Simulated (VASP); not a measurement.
# BAs2 (P6/mmm) in VASP: further runs

BAs2 is run at these levels: PBE; tasks: single point, relaxation of cell and atoms.

Everything below comes from runs of VASP 6.6.1. Logs are shortened: lines on timing, memory, paths and dates and some standing lists are left out, and cuts for length are marked.

**1. The cell of the first run**

Symmetry: P6/mmm, No. 191, hexagonal system. The conventional cell has a = 4.615 Å, b = 4.615 Å, c = 2.660 Å, α = 90.00°, β = 90.00°, γ = 120.00°. B (site symmetry 6/mmm) has 2 B at 2.66 Å and 12 As at 2.98 Å within 3.5 Å. As (site symmetry -6m2) has 5 As at 2.66 Å and 6 B at 2.98 Å within 3.5 Å.

The cell was generated, and may not be a known phase.

**2. Single point, PBE**

Input file INCAR:

```
SYSTEM = BAs2
  PREC = Accurate
  ENCUT = 500
  EDIFF = 1E-6
  ISMEAR = 0
  SIGMA = 0.1
  LREAL = .FALSE.
  LASPH = .TRUE.
  NELM = 120
  ALGO = Normal
  ISIF = 2
  LWAVE = .FALSE.
  LCHARG = .FALSE.
  GGA = PE
  NBANDS = 14
  GGA_COMPAT = .FALSE.
```

Input file KPOINTS:

```
Automatic mesh
0
G
  12 12 18
  0 0 0
```

Input file POSCAR:

```
BAs2
1.0
    4.6153010506      0.0000000000      0.0000000000
   -2.3076505253      3.9969679559      0.0000000000
    0.0000000000      0.0000000000      2.6600221213
B As
1 2
Direct
    0.0000000000      0.0000000000      0.5000000000
    0.3333333333      0.6666666667      0.0000000000
    0.6666666667      0.3333333333      0.0000000000
```

Potentials or basis: VASP PAW PBE potentials, release 64 (B, As).

On the command line:

```bash
$ cat potpaw_PBE.64/B/POTCAR potpaw_PBE.64/As/POTCAR > POTCAR
$ mpirun -np 1 vasp_std > vasp.out
```

OUTCAR:

```text
SYSTEM = BAs2
   PREC = Accurate
   ENCUT = 500
   EDIFF = 1E-6
   ISMEAR = 0
   LREAL = .FALSE.
   LASPH = .TRUE.
   NELM = 120
   ISIF = 2
   GGA = PE

 ion  position               nearest neighbor table
   1  0.000  0.000  0.500-
   2  0.333  0.667  0.000-   3 2.66   3 2.66   3 2.66
   3  0.667  0.333  0.000-   2 2.66   2 2.66   2 2.66

  LATTYP: Found a hexagonal cell.
 ALAT       =     4.6153010506
 C/A-ratio  =     0.5763485615

  Lattice vectors:

 A1 = (   4.6153010506,   0.0000000000,   0.0000000000)
 A2 = (  -2.3076505253,   3.9969679559,   0.0000000000)
 A3 = (   0.0000000000,   0.0000000000,   2.6600221213)

Analysis of symmetry for initial positions (statically):
=====================================================================
 Subroutine PRICEL returns:
 Original cell was already a primitive cell.

 Routine SETGRP: Setting up the symmetry group for a
 hexagonal supercell.

 Subroutine GETGRP returns: Found 24 space group operations
 (whereof 24 operations were pure point group operations)
 out of a pool of 24 trial point group operations.

The static configuration has the point symmetry D_6h.

Analysis of symmetry for dynamics (positions and initial velocities):
=====================================================================
 Subroutine PRICEL returns:
 Original cell was already a primitive cell.

 Routine SETGRP: Setting up the symmetry group for a
 hexagonal supercell.

 Subroutine GETGRP returns: Found 24 space group operations
 (whereof 24 operations were pure point group operations)
 out of a pool of 24 trial point group operations.

The dynamic configuration has the point symmetry D_6h.

 Subroutine INISYM returns: Found 24 space group operations
 (whereof 24 operations are pure point group operations),
 and found     1 'primitive' translations

----------------------------------------------------------------------------------------

                                     Primitive cell

  volume of cell :      49.0700

  direct lattice vectors                    reciprocal lattice vectors
     4.615301051  0.000000000  0.000000000     0.216670590  0.125094823  0.000000000
    -2.307650525  3.996967956  0.000000000     0.000000000  0.250189647  0.000000000
     0.000000000  0.000000000  2.660022121     0.000000000  0.000000000  0.375936723

  length of vectors
     4.615301051  4.615301051  2.660022121     0.250189647  0.250189647  0.375936723

  position of ions in fractional coordinates (direct lattice)
     0.000000000  0.000000000  0.500000000
     0.333333333  0.666666667  0.000000000
     0.666666667  0.333333333  0.000000000

  ion indices of the primitive-cell ions
   primitive index   ion index
                 1           1
                 2           2
                 3           3

----------------------------------------------------------------------------------------

 KPOINTS: Automatic mesh

Automatic generation of k-mesh.
 Grid dimensions read from file:
 generate k-points for:   12   12   18

 Generating k-lattice:

  Cartesian coordinates                     Fractional coordinates (reciprocal lattice)
     0.018055882  0.010424569  0.000000000     0.083333333  0.000000000  0.000000000
     0.000000000  0.020849137  0.000000000     0.000000000  0.083333333  0.000000000
     0.000000000  0.000000000  0.020885374     0.000000000  0.000000000  0.055555556

  Length of vectors
     0.020849137  0.020849137  0.020885374

  Shift w.r.t. Gamma in fractional coordinates (k-lattice)
     0.000000000  0.000000000  0.000000000

 Subroutine IBZKPT returns following result:
 ===========================================

 Found    190 irreducible k-points:

 Following reciprocal coordinates:
            Coordinates               Weight
  0.000000  0.000000  0.000000      1.000000
  0.083333  0.000000  0.000000      6.000000
  0.166667  0.000000  0.000000      6.000000
  0.250000 -0.000000  0.000000      6.000000
  0.333333  0.000000  0.000000      6.000000
  0.416667 -0.000000  0.000000      6.000000
[... 16 lines left out ...]
  0.250000 -0.000000  0.055556     12.000000
  0.333333  0.000000  0.055556     12.000000
 [... further k-points ...]
   k-points           NKPTS =    190   k-points in BZ     NKDIM =    190   number of bands    NBANDS=     14
   number of dos      NEDOS =    301   number of ions     NIONS =      3
   total plane-waves  NPLWV =  25920
   dimension x,y,z NGX =    36 NGY =   36 NGZ =   20
   dimension x,y,z NGXF=    72 NGYF=   72 NGZF=   40
   ions per type =               1   2
   NGX,Y,Z   is equivalent  to a cutoff of  12.97, 12.97, 12.50 a.u.
   NGXF,Y,Z  is equivalent  to a cutoff of  25.93, 25.93, 25.00 a.u.
 SYSTEM =  BAs2
   PREC   = accura    normal or accurate (medium, high low for compatibility)
   ISTART =      0    job   : 0-new  1-cont  2-samecut
   ICHARG =      2    charge: 1-file 2-atom 10-const
   ISPIN  =      1    spin polarized calculation?
   LNONCOLLINEAR =      F non collinear calculations
   LSORBIT =      F    spin-orbit coupling
   LASPH  =      T    aspherical Exc in radial PAW
   ENCUT  =  500.0 eV  36.75 Ry    6.06 a.u.   8.41  8.41  4.85*2*pi/ulx,y,z
   NELM   =    120;   NELMIN=  2; NELMDL= -5     # of ELM steps
   EDIFF  = 0.1E-05   stopping-criterion for ELM
   LREAL  =      F    real-space projection
   EDIFFG = 0.1E-04   stopping-criterion for IOM
   NSW    =      0    number of steps for IOM
   IBRION =     -1    ionic relax: 0-MD 1-quasi-New 2-CG
   NFREE  =      0    steps in history (QN), initial steepest desc. (CG)
   ISIF   =      2    stress and relaxation
   ISYM   =      2    0-nonsym 1-usesym 2-fastsym
   POTIM  = 0.5000    time-step for ionic-motion
   TEBEG  =    0.0;   TEEND  =   0.0 temperature during run
   PSTRESS=    0.0 pullay stress
   NELECT =      13.0000    total number of electrons
   NUPDOWN=      -1.0000    fix difference up-down
   EMIN   =  10.00;   EMAX   =-10.00  energy-range for DOS
   EFERMI =   0.00;   METHOD = LEGACY
   ISMEAR =     0;   SIGMA  =   0.10  broadening in eV -4-tet -1-fermi 0-gaus
   EFERMI_NEDOS =   21; number of points for ismear=-14 and -15
   IALGO  =     38    algorithm
   IMIX   =      4    mixing-type and parameters
     AMIX     =   0.40;   BMIX     =  1.00
     AMIX_MAG =   1.60;   BMIX_MAG =  1.00
  volume/ion in A,a.u.               =      16.36       110.38
  Fermi-wavevector in a.u.,A,eV,Ry     =   1.051439  1.986931 15.041559  1.105523
  Thomas-Fermi vector in A             =   2.186482
   LORBIT       =      0    0 simple, 1 ext, 2 COOP (PROOUT), +10 PAW based schemes
   GGA     = PE    functional components
   LHFCALC =     F    Hartree Fock is set to
   AEXX    =    0.0000 exact exchange contribution
   IVDW    =     0    specifies the selected vdW correction
   LEPSILON=     F    determine dielectric tensor
   LRPA    =     F    only Hartree local field effects (RPA)
 non-spin polarized calculation
 Gauss-broadening in eV      SIGMA  =   0.10
  energy-cutoff  :      500.00
  volume of cell :       49.07
 maximum number of plane-waves:      1282
 NGX is ok and might be reduce to    36

 number of electron      13.0000000 magnetization

 Free energy of the ion-electron system (eV)
  ---------------------------------------------------
  ext. energy  EPLUGINS =         0.00000000
  ---------------------------------------------------
  free energy    TOTEN  =       -12.02746609 eV

  energy without entropy =      -12.02010242  energy(sigma->0) =      -12.02378425

 E-fermi :   5.9281     XC(G=0): -10.6859

 val. band max:        5.9078239806   @ k =   0.2500  -0.0000   0.3889
 cond. band min:       5.9285619427   @ k =   0.1667   0.1667   0.0556
 fundamental gap:      0.0207379621
 Fermi energy:         5.9281360227

 k-point     1 :       0.0000    0.0000    0.0000
  band No.  band energies     occupation
      1      -9.2057      2.00000
      2      -3.5580      2.00000
      3       0.7270      2.00000
      4       1.0363      2.00000
      5       1.0363      2.00000
      6       2.7329      2.00000
      7       2.7329      2.00000
      8       9.7545      0.00000
      9      12.3292      0.00000
     10      12.3292      0.00000
     11      13.0562      0.00000
     12      14.4231      0.00000
     13      14.8790      0.00000
     14      21.5312      0.00000

 k-point     2 :       0.0833    0.0000    0.0000
  band No.  band energies     occupation
      1      -9.1521      2.00000
      2      -3.7541      2.00000
      3       0.3571      2.00000
      4       0.8132      2.00000
      5       1.1972      2.00000
      6       3.0703      2.00000
      7       3.3531      2.00000
      8       9.8065      0.00000
      9      11.9994      0.00000
     10      12.2209      0.00000
     11      13.0136      0.00000
     12      14.3358      0.00000
     13      14.9435      0.00000
     14      20.7474      0.00000

 k-point     3 :       0.1667    0.0000    0.0000
  band No.  band energies     occupation
      1      -8.9928      2.00000
      2      -4.2562      2.00000
      3      -0.3104      2.00000
      4       0.4036      2.00000
      5       1.7838      2.00000
      6       3.8209      2.00000
      7       4.5740      2.00000
      8       9.9608      0.00000
      9      11.1375      0.00000
     10      11.8767      0.00000
     11      12.8891      0.00000
     12      14.0954      0.00000
     13      15.1148      0.00000
     14      19.5399      0.00000
[... 324 lines left out ...]
 k-point    23 :       0.2500   -0.0000    0.0556
  band No.  band energies     occupation
      1      -8.6730      2.00000
      2      -4.8505      2.00000
      3      -0.8200      2.00000
      4       0.0845      2.00000
      5       2.6811      2.00000
      6       4.8159      2.00000
      7       6.0196      0.19567
      8       9.5199      0.00000
      9      10.0128      0.00000
     10      11.2646      0.00000
     11      12.2642      0.00000
     12      13.1436      0.00000
     13      16.2118      0.00000
     14      18.4976      0.00000

 k-point    24 :       0.3333    0.0000    0.0556
  band No.  band energies     occupation
      1      -8.3303      2.00000
      2      -5.5356      2.00000
      3      -1.2205      2.00000
      4      -0.2019      2.00000
      5       3.6934      2.00000
      6       5.8697      1.59118
      7       7.4298      0.00000
      8       8.6912      0.00000
      9       9.9363      0.00000
     10      10.4041      0.00000
     11      11.8950      0.00000
     12      12.8571      0.00000
     13      16.3051      0.00000
     14      17.6597      0.00000

 [... further k-points ...]

------------------------ aborting loop because EDIFF is reached ----------------------------------------

  FORCE on cell =-STRESS in cart. coord.  units (eV):
  Direction    XX          YY          ZZ          XY          YZ          ZX
  --------------------------------------------------------------------------------------
  -------------------------------------------------------------------------------------
  Total        0.0420031      0.0420031      0.0685750      0.0000000      0.0000000      0.0000000
  in kB        1.3714370      1.3714370      2.2390330      0.0000000      0.0000000      0.0000000
  external PRESSURE =       1.6606357 kB  Pullay stress =       0.0000000 kB

 VOLUME and BASIS-vectors are now :
 -----------------------------------------------------------------------------
  energy-cutoff  :      500.00
  volume of cell :       49.07
      direct lattice vectors                 reciprocal lattice vectors
     4.615301051  0.000000000  0.000000000     0.216670590  0.125094823  0.000000000
    -2.307650525  3.996967956  0.000000000     0.000000000  0.250189647  0.000000000
     0.000000000  0.000000000  2.660022121     0.000000000  0.000000000  0.375936723

 POSITION                                       TOTAL-FORCE (eV/Angst)
 -----------------------------------------------------------------------------------
      0.00000      0.00000      1.33001        -0.000000      0.000000     -0.000000
     -0.00000      2.66465      0.00000        -0.000000     -0.000000      0.000000
      2.30765      1.33232      0.00000         0.000000      0.000000     -0.000000
 -----------------------------------------------------------------------------------
    total drift:                               -0.000000      0.000000      0.000000

  FREE ENERGIE OF THE ION-ELECTRON SYSTEM (eV)
  ---------------------------------------------------
  free  energy   TOTEN  =       -12.0274660925 eV

  energy  without entropy=      -12.0201024165  energy(sigma->0) =      -12.02378425
```

Run time: 78 s. Hardware: 1 thread of Intel Xeon (Emerald Rapids), shared host; peak memory 0.25 GiB.

What came out:

| Item | Value |
| --- | --- |
| Free energy | -12.0275 eV |
| Pressure | 0.2 GPa |
| Band gap on the k mesh | zero (an odd number of electrons rules out a gap without spin polarisation) |

Stress tensor (GPa, compression positive):
```
0.14 0.00 0.00
0.00 0.14 0.00
0.00 0.00 0.22
```

Levels at points of the mesh, in eV from the Fermi level:
| k point | band 3 | band 4 | band 5 | band 6 | band 7 | band 8 | band 9 | band 10 | band 11 | band 12 |
| --- | --- | --- | --- | --- | --- | --- | --- | --- | --- | --- |
| (0.00, 0.00, 0.00) | -5.20 | -4.89 | -4.89 | -3.20 | -3.20 | 3.83 | 6.40 | 6.40 | 7.13 | 8.49 |
| (0.50, 0.00, 0.00) | -7.52 | -6.43 | -0.06 | 0.26 | 2.05 | 2.38 | 3.26 | 5.34 | 5.71 | 7.29 |
| (0.00, 0.00, 0.50) | -5.60 | -2.68 | -2.07 | -2.07 | -1.19 | -0.84 | 1.06 | 1.06 | 1.86 | 1.86 |
| (0.50, 0.00, 0.50) | -6.22 | -5.39 | -3.06 | -2.99 | -2.79 | 0.24 | 2.69 | 3.40 | 4.35 | 5.31 |

Caveat: an odd number of electrons without spin polarisation forces a metal; a magnetic or distorted state may lie lower.

**3. Relaxation of cell and atoms, PBE**

This run uses another cell than the first one, of 16.41 Å³/atom.

Input file INCAR:

```
ALGO = Normal
EDIFF = 1E-7
EDIFFG = -0.04
ENCUT = 500
GGA = PE
GGA_COMPAT = F
IBRION = 2
ISIF = 3
ISMEAR = 0
LASPH = T
LCHARG = F
LREAL = F
LWAVE = F
NELM = 120
NELMIN = 4
NSW = 90
PREC = Accurate
SIGMA = 0.1
```

Input file KPOINTS:

```
k-points
0
Gamma
  6 6 6
```

Input file POSCAR:

```
BAs2
1.0
    4.4852442166      0.0000000000      0.0000000000
   -2.2426221083      3.8843354338      0.0000000000
    0.0000000000      0.0000000000      2.8260849031
B As
1 2
Direct
    0.0000000000      0.0000000000      0.5000000000
    0.3333333333      0.6666666667      0.0000000000
    0.6666666667      0.3333333333      0.0000000000
```

Potentials or basis: VASP PAW PBE potentials, release 64 (B, As).

On the command line:

```bash
$ cat potpaw_PBE.64/B/POTCAR potpaw_PBE.64/As/POTCAR > POTCAR
$ mpirun -np 1 vasp_std > vasp.out
```

It took 70 s on 1 thread of Intel Xeon 8481C, shared host; peak memory 0.18 GiB.

It converged, with:

```
Free energy                           : -11.8956 eV
Relaxed volume                        : 16.59 Å³/atom
Relaxed cell                          : a = 4.565 Å, b = 4.565 Å, c = 2.757 Å, α = 90.00°, β = 90.00°, γ = 120.00°
Space group after relaxing (to 0.1 Å) : P6/mmm (No. 191)
Energy gained by relaxing             : 7.0 meV/atom
Ionic steps                           : 7
Pressure after relaxing               : 0.1 GPa
Band gap on the k mesh                : zero (an odd number of electrons rules out a gap without spin polarisation)
```

Stress tensor (GPa, compression positive):
```
-0.04  0.00  0.00
 0.00 -0.04  0.00
 0.00  0.00  0.23
```

The path:
| step | energy change (eV) | largest force (eV/Å) | pressure (GPa) | volume (Å³) |
| --- | --- | --- | --- | --- |
| 1 | 0.0000 | 0.0000 | 1.13 | 49.24 |
| 2 | -0.0119 | 0.0000 | -0.12 | 50.06 |
| 3 | -0.0134 | 0.0000 | -1.78 | 51.17 |
| 4 | -0.0155 | 0.0000 | -1.03 | 50.64 |
| 5 | -0.0198 | 0.0000 | -0.66 | 50.30 |
| 6 | -0.0198 | 0.0000 | -0.69 | 50.32 |
| 7 | -0.0211 | 0.0000 | 0.05 | 49.76 |

Final structure:
```cif
data_structure
_symmetry_space_group_name_H-M 'P 1'
_symmetry_Int_Tables_number 1
_cell_length_a 4.5654
_cell_length_b 4.5654
_cell_length_c 2.7569
_cell_angle_alpha 90.000
_cell_angle_beta 90.000
_cell_angle_gamma 120.000
_cell_volume 49.76
loop_
_atom_site_label
_atom_site_type_symbol
_atom_site_fract_x
_atom_site_fract_y
_atom_site_fract_z
_atom_site_occupancy
B1 B 0.00000 0.00000 0.50000 1
As1 As 0.33333 0.66667 0.00000 1
As2 As 0.66667 0.33333 0.00000 1
```

Levels at points of the mesh, in eV from the Fermi level:
```csv
k point,band 5,band 6,band 7,band 8,band 9,band 10
"(0.00, 0.00, 0.00)",-4.82,-3.12,-3.12,2.67,6.33,6.48
"(0.50, 0.00, 0.00)",0.15,0.52,2.09,2.69,3.37,4.40
"(0.00, 0.00, 0.50)",-2.43,-2.22,-1.28,-0.81,0.82,0.82
"(0.50, 0.00, 0.50)",-3.38,-3.23,-2.79,0.00,2.66,3.38
```

Caveat: the k points lie up to 0.38 Å⁻¹ apart in the final cell, too coarse for converged energies and pressures of a metal; an odd number of electrons without spin polarisation forces a metal; a magnetic or distorted state may lie lower.

The gap in the log of VASP goes by the Fermi energy; the results here count the filled bands.